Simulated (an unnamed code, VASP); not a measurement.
**Ca4B3: VASP beside the unnamed code**

File INCAR:

```
SYSTEM = Ca4B3
ALGO = Normal ; EDIFF = 1E-7
EDIFFG = -0.04 ; ENCUT = 600
GGA = PE ; IBRION = 2
ISIF = 3 ; ISMEAR = 0
LASPH = .TRUE. ; LCHARG = .FALSE.
LREAL = .FALSE. ; LWAVE = .FALSE.
NELM = 60 ; NSW = 90
PREC = Accurate ; SIGMA = 0.1
```

KPOINTS

```
k-points
0
G
  4 4 2
  0 0 0
```

The input POSCAR:

```
Ca4B3
1.0
    3.9508056400      0.0000000000      0.0000000000
    0.0000000000      3.9508056400      0.0000000000
    0.0000000000      0.0000000000      8.2895384100
Ca B
4 3
Direct
    0.5000000000      0.5000000000      0.5188853900
    0.0000000000      0.0000000000      0.9873142100
    0.5000000000      0.0000000000      0.7153370000
    0.0000000000      0.5000000000      0.7153370000
    0.5000000000      0.5000000000      0.7951334700
    0.0000000000      0.0000000000      0.7252380800
    0.0000000000      0.0000000000      0.3599632800
```

Input for the unnamed code:

```yaml
crystal:
  lattice:
    - [3.95080564, 0.0, 0.0]
    - [0.0, 3.95080564, 0.0]
    - [0.0, 0.0, 8.28953841]
  atoms:
    - { symbol: Ca, position: [0.5, 0.5, 0.51888539] }
    - { symbol: Ca, position: [0.0, 0.0, 0.98731421] }
    - { symbol: Ca, position: [0.5, 0.0, 0.715337] }
    - { symbol: Ca, position: [0.0, 0.5, 0.715337] }
    - { symbol: B, position: [0.5, 0.5, 0.79513347] }
    - { symbol: B, position: [0.0, 0.0, 0.72523808] }
    - { symbol: B, position: [0.0, 0.0, 0.35996328] }
basis:
  ecutwfc: 420
kpoints:
  mp_grid: { grid: [4, 4, 2] }
hamiltonian:
  xc: pbe
scf:
  occupations: { method: gaussian, width: 0.1 }
  lower_state_search: "off"
output:
  forces: true
  stress: true
  eigenvalues: true
relax:
  adjacent_minimum: "off"
  f_tol: 0.04
  max_steps: 70
  cell: { stress_tol: 0.4 }
```

Alike in both runs: task relaxation of cell and atoms; functional PBE; k mesh 4 × 4 × 2; occupations gaussian, width 0.1 eV; no spin polarisation.

|  | VASP | unnamed code |
| --- | --- | --- |
| version | VASP 6.6.1 | unnamed code |
| potentials or method | VASP PAW PBE potentials, release 64 (Ca_sv, B), cutoff 600 eV | scalar-relativistic, plane waves, PAW |
| valence electrons in the cell | 49 | 49 |

|  | VASP | unnamed code | unnamed code less VASP |
| --- | --- | --- | --- |
| gap on the k mesh at the Fermi level, each at its own relaxed structure (eV) | none | none | - |
| relaxed volume (Å³/atom) | 22.91 | 22.70 | -0.215 |
| relaxed cell length with the largest relative difference (Å) | 8.291 | 8.426 | +0.1353 |

A gap of «none» marks a metal or a gap that the smearing closes.

The k mesh is coarse, so the values compare programs but aren't converged. Noted on VASP's run: the volume moved by over 15 %.

How long it took:

|  | VASP | unnamed code |
| --- | --- | --- |
| wall time | not given | 34 s |
| run on | 1 core | 1 thread |
| processor | Intel Xeon 6975P-C (Granite Rapids) | AMD EPYC 9R45 (Zen 5) |
| launch command | `mpirun -np 1 vasp_std > vasp.out` | `dft run input.yaml --threads 1 --pin off --max-ram 2560MiB --backend cpu --events-out ev --progress --plain --runs-dir out` |

Each time is that of a single run on a shared host, so it is rough. The unnamed code's time covers its whole relaxation, of 24 steps. The unnamed code was a development build.
